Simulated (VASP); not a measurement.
Cu (a cell with a defect), 26 atoms in the cell. The cell holds a defect, 26 atoms: a = 7.700 Å, b = 7.700 Å, c = 7.700 Å, α = 60.00°, β = 60.00°, γ = 60.00°.  This cell differs from its parent crystal: atoms taken out.

| Item | Value |
| --- | --- |
| Program | VASP 6.6.1 |
| Task | relaxation of the atoms |
| Functional | PBE |
| Potentials or basis | VASP PAW PBE potentials, release 64 (Cu) |
| Cutoff | 520 eV |
| k mesh | 4 × 4 × 4 |
| Occupations | gaussian, width 0.1 eV |
| Spin | no spin polarisation |
| Dipole correction | no |
| Further INCAR settings | LREAL = Auto; ALGO = Normal; EDIFF = 1e-06; IBRION = 2; EDIFFG = -0.02; NSW = 70 |

Potentials or basis: VASP PAW PBE potentials, release 64 (Cu).

Run with:

```bash
$ cat potpaw_PBE.64/Cu/POTCAR > POTCAR
$ mpirun -np 1 vasp_std > vasp.out
```

Hardware: 1 × NVIDIA H100 80GB with 1 thread of AMD EPYC 7R13 Processor (Zen 3) (shared host).

Estimate the wall time of this run.

Wall time 15 min on 1 × NVIDIA H100 80GB with 1 thread of AMD EPYC 7R13 Processor (Zen 3) (shared host), peak memory 1.6 GiB. Counts: scf iterations 51, k points 8, ion steps 5.
